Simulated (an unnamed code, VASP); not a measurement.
# Two plane-wave programs on Hg

```
CELL_PARAMETERS angstrom
3.24049 -1.86706 0.06243
3.24049 1.86706 0.06243
-1.99799 0.00000 8.71408
ATOMIC_POSITIONS crystal
Hg 0.76800 0.76800 0.30008
Hg 0.23200 0.23200 0.69992
Hg 0.00000 0.00000 0.00000
```

Alike in both runs: task single point; functional PBEsol; k mesh 12 × 12 × 4; occupations gaussian, width 0.05 eV; no spin polarisation.

|  | VASP | unnamed code |
| --- | --- | --- |
| version | VASP 6.6.1 | unnamed code |
| potentials or method | VASP PAW PBE potentials, release 64 (Hg) | scalar-relativistic, plane waves, PAW |
| plane-wave cutoff (eV) | 520 | 420 |
| valence electrons in the cell | 36 | 60 |

The unnamed code gave:

```
gap on the k mesh at the Fermi level (eV)                     : 0.65
least direct gap on the mesh (eV)                             : 1.13
pressure (GPa)                                                : -2.3
traceless stress, the component that is largest in VASP (GPa) : 0.16
rms of the force components (eV/Å)                            : 0.007
```

Question: Which values does VASP return?

Answer: gap on the k mesh at the Fermi level (eV): 0.66; least direct gap on the mesh (eV): 1.14; pressure (GPa): -2.3; traceless stress, the component that is largest in VASP (GPa): 0.18; rms of the force components (eV/Å): 0.010.

VASP's potentials were made for PBE, not for PBEsol. Atom by atom the forces differ by 0.004 eV/Å (rms over components). With one functional, cell and mesh, what is left measures potentials, basis and numerics. VASP's potentials hold 36 valence electrons a cell and the unnamed code's 60, so a difference there can come from the potentials and not from the codes.

Neither program's run includes spin-orbit coupling.

Run times:

|  | VASP | unnamed code |
| --- | --- | --- |
| wall time | not given | 24 s |
| run on | 1 core | 1 thread |
| processor | Intel Xeon Platinum 8375C (Ice Lake) | not recorded |
| launch command | `mpirun -np 1 vasp_std > vasp.out` | `dft run input.yaml --threads 1 --pin off --max-ram 1331MiB --backend cpu --events-out ev --progress --plain --runs-dir out` |

Each run was timed once on a shared host, so it is rough. A run may also have computed things that aren't shown. The unnamed code was a development build.
